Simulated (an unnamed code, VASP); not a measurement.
## Cd6Te: VASP beside the unnamed code

```xyz
7
Lattice="4.5000 0.0000 0.0000 0.0000 4.5000 0.0000 0.0000 0.0000 8.4000" Properties=species:S:1:pos:R:3 pbc="T T T"
Cd    0.0000    2.2500    6.3000
Cd    0.0000    0.0000    4.2000
Cd    2.2500    0.0000    6.3000
Cd    0.0000    2.2500    2.1000
Cd    2.2500    2.2500    4.2000
Cd    2.2500    0.0000    2.1000
Te    0.0000    0.0000    0.0000
```

Alike in both runs: task relaxation of cell and atoms; functional PBE; k mesh 4 × 4 × 2; occupations gaussian, width 0.2 eV; no spin polarisation.

|  | VASP | unnamed code |
| --- | --- | --- |
| version | VASP 6.6.1 | unnamed code |
| potentials or method | VASP PAW PBE potentials, release 64 (Cd, Te) | scalar-relativistic, plane waves, PAW |
| plane-wave cutoff (eV) | 600 | 420 |
| valence electrons in the cell | 78 | 136 |

|  | VASP | unnamed code | unnamed code less VASP |
| --- | --- | --- | --- |
| gap on the k mesh at the Fermi level, each at its own relaxed structure (eV) | none | none | - |
| relaxed volume (Å³/atom) | 26.18 | 26.02 | -0.157 |
| relaxed length of the cell vector where the two differ most in proportion (Å) | 8.771 | 8.834 | +0.0632 |

A gap of «none» marks a metal or a gap that the smearing closes. VASP's potentials hold 78 valence electrons a cell and the unnamed code's 136, so a difference there can come from the potentials and not from the codes.

The k mesh is coarse, so the values compare programs but aren't converged. Spin-orbit coupling is off throughout.

Run times:

- unnamed code: 41 s of wall time on 1 thread of an Intel Xeon Platinum 8175M (Skylake/Cascade Lake), started by `dft run input.yaml --threads 1 --pin off --max-ram 2560MiB --backend cpu --events-out ev --progress --plain --runs-dir out`.

Each run was timed once on a shared host, so it is rough. The unnamed code's time covers its whole relaxation, of 4 steps. The unnamed code was a development build. These times show the scale of the cost.
